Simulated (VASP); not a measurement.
Set up this calculation in VASP 6.6.1, as the native input.

```yaml
Task: relaxation of cell and atoms
Functional: r2SCAN
Potentials_or_basis: VASP PAW PBE potentials, release 64 (C, Ca_sv)
Cutoff: 600 eV
k_mesh: 6 × 6 × 6
Occupations: fermi-dirac, width 0.02 eV
Spin: no spin polarisation
Dipole_correction: no
Further_INCAR_settings: ALGO = Normal; EDIFF = 1e-06; IBRION = 2; EDIFFG = -0.005; NSW = 80; ISIF = 3
```

The system is Ca2C.

```
C Ca
1.0
     0.00000    3.14178    3.14178
     3.14178    0.00000    3.14178
     3.14178    3.14178    0.00000
C Ca
1 2
Direct
  0.00000 0.00000 0.00000
  0.25000 0.25000 0.25000
  0.75000 0.75000 0.75000
```

These files were run (other wordings do the same):

POSCAR

```
Ca2C
1.0
    0.0000000000      3.1417802677      3.1417802677
    3.1417802677      0.0000000000      3.1417802677
    3.1417802677      3.1417802677      0.0000000000
C Ca
1 2
Direct
    0.0000000000      0.0000000000      0.0000000000
    0.2500000000      0.2500000000      0.2500000000
    0.7500000000      0.7500000000      0.7500000000
```

INCAR.step1

```
SYSTEM = Ca2C
  PREC = Accurate
  ENCUT = 600
  ISMEAR = -1
  SIGMA = 0.02
  LREAL = .False.
  LASPH = .True.
  NELM = 80
  GGA = PE
  ALGO = Normal
  EDIFF = 1E-4
  LWAVE = .True.
  LCHARG = .False.
```

INCAR.step2

```
SYSTEM = Ca2C
  PREC = Accurate
  ENCUT = 600
  EDIFF = 1E-6
  ISMEAR = -1
  SIGMA = 0.02
  LREAL = .False.
  LASPH = .True.
  NELM = 80
  ALGO = Normal
  ISIF = 3
  LWAVE = .False.
  LCHARG = .False.
  METAGGA = R2SCAN
  LMIXTAU = .True.
  IBRION = 2
  NSW = 80
  EDIFFG = -0.005
  ISTART = 1
```

KPOINTS

```
regular mesh
0
Gamma
  6 6 6
  0 0 0
```

Potentials or basis: VASP PAW PBE potentials, release 64 (C, Ca_sv).

Run with:

```console
$ cat potpaw_PBE.64/C/POTCAR potpaw_PBE.64/Ca_sv/POTCAR > POTCAR
$ cp INCAR.step1 INCAR
$ mpirun -np 1 vasp_std > vasp.out
$ cp INCAR.step2 INCAR
$ mpirun -np 1 vasp_std > vasp.out
```

Results of the run:

* Relaxed volume: 20.54 Å³/atom
* Relaxed cell: a = 4.433 Å, b = 4.433 Å, c = 4.433 Å, α = 60.00°, β = 60.00°, γ = 60.00°
* Space group after relaxing (to 0.1 Å): Fm-3m (No. 225)
* Energy gained by relaxing: 0.1 meV/atom
* Ionic steps: 2
* Pressure after relaxing: 0.0 GPa
* Band gap on the k mesh: 0.41 eV

Caveat: the structure was generated, so it needn't be the stable form of Ca2C; semilocal functionals underestimate gaps, and a narrow one can read as zero; the PAW data sets were made with another functional, which shifts forces and pressure a little.

Wall time 2.3 min on 1 thread of Intel(R) Xeon(R) Platinum 8259CL CPU @ 2.50GHz (Skylake/Cascade Lake) (shared host), peak memory 0.23 GiB.
